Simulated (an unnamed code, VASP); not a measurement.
**One calculation of Rh, two programs**

INCAR

```
PREC = Accurate ; ENCUT = 600
EDIFF = 1E-7 ; ISMEAR = -1
SIGMA = 0.1 ; LREAL = F
LASPH = T ; NELM = 100
ALGO = Normal ; ISIF = 3
LWAVE = F ; LCHARG = F
GGA = RE ; IBRION = 2
NSW = 80 ; EDIFFG = -0.01
LUSENCCL = F
```

KPOINTS

```
Automatic mesh
0
Gamma
  6 6 6
```

POSCAR

```
Rh
1.0
    4.7916057449      0.0000000000      0.0000000000
    0.0000000000      4.7916057449      0.0000000000
    0.0000000000      0.0000000000      4.7916057449
Rh
8
Direct
    0.0000000000      0.0000000000      0.0000000000
    0.5000000000      0.5000000000      0.5000000000
    0.2500000000      0.0000000000      0.5000000000
    0.7500000000      0.0000000000      0.5000000000
    0.5000000000      0.2500000000      0.0000000000
    0.5000000000      0.7500000000      0.0000000000
    0.0000000000      0.5000000000      0.2500000000
    0.0000000000      0.5000000000      0.7500000000
```

Input for the unnamed code:

```yaml
crystal:
  lattice:
    - [4.7916057449, 0.0, 0.0]
    - [0.0, 4.7916057449, 0.0]
    - [0.0, 0.0, 4.7916057449]
  atoms:
    - { symbol: Rh, position: [0.0, 0.0, 0.0] }
    - { symbol: Rh, position: [0.5, 0.5, 0.5] }
    - { symbol: Rh, position: [0.25, 0.0, 0.5] }
    - { symbol: Rh, position: [0.75, 0.0, 0.5] }
    - { symbol: Rh, position: [0.5, 0.25, 0.0] }
    - { symbol: Rh, position: [0.5, 0.75, 0.0] }
    - { symbol: Rh, position: [0.0, 0.5, 0.25] }
    - { symbol: Rh, position: [0.0, 0.5, 0.75] }
hamiltonian:
  xc: revpbe
  pseudopotentials:
    kind: paw
    paw:
      Rh: "pseudopotentials/Rh.paw"
basis:
  ecutwfc: 420
  fft_grid_basis: typed
kpoints:
  mp_grid: { grid: [6, 6, 6], shift: [0, 0, 0] }
magnetization:
  spin_polarized: false
scf:
  occupations: { method: fermi_dirac, width: 0.1 }
relax:
  max_steps: 60
  f_tol: 0.01
  cell: {}
output:
  write_density: true
  write_potential: true
  elf: true
  volumetric_format: npy
```

Alike in both runs: task relaxation of cell and atoms; functional revPBE; k mesh 6 × 6 × 6; occupations fermi-dirac, width 0.1 eV; no spin polarisation.

|  | VASP | unnamed code |
| --- | --- | --- |
| version | VASP 6.6.1 | unnamed code |
| potentials or method | VASP PAW PBE potentials, release 64 (Rh_pv) | plane waves (420 eV) with PAW, scalar-relativistic |
| plane-wave cutoff (eV) | 600 | 420 |
| valence electrons in the cell | 120 | 136 |

The unnamed code gave:

| Property | Result |
| --- | --- |
| relaxed volume (Å³/atom) | 14.78 |
| relaxed length of the cell vector where the two differ most in proportion (Å) | 4.908 |

**Question.** Estimate VASP's values.

**Answer.** Relaxed volume (Å³/atom): 14.78; relaxed length of the cell vector where the two differ most in proportion (Å): 4.909.

VASP's potentials were made for PBE, not for revPBE. VASP's potentials hold 120 valence electrons a cell and the unnamed code's 136, so a difference there can come from the potentials and not from the codes.

Run times:

- unnamed code: 20 s of wall time on 4 threads of an Intel Xeon Platinum 8175M (Skylake/Cascade Lake), started by `dft run input.yaml --threads 4 --pin off --max-ram 8192MiB --backend cpu --events-out ev --progress --plain --runs-dir out`.

Each time is that of a single run on a shared host, so it is rough. The unnamed code's time covers its whole relaxation, of 6 steps. The unnamed code was a development build.
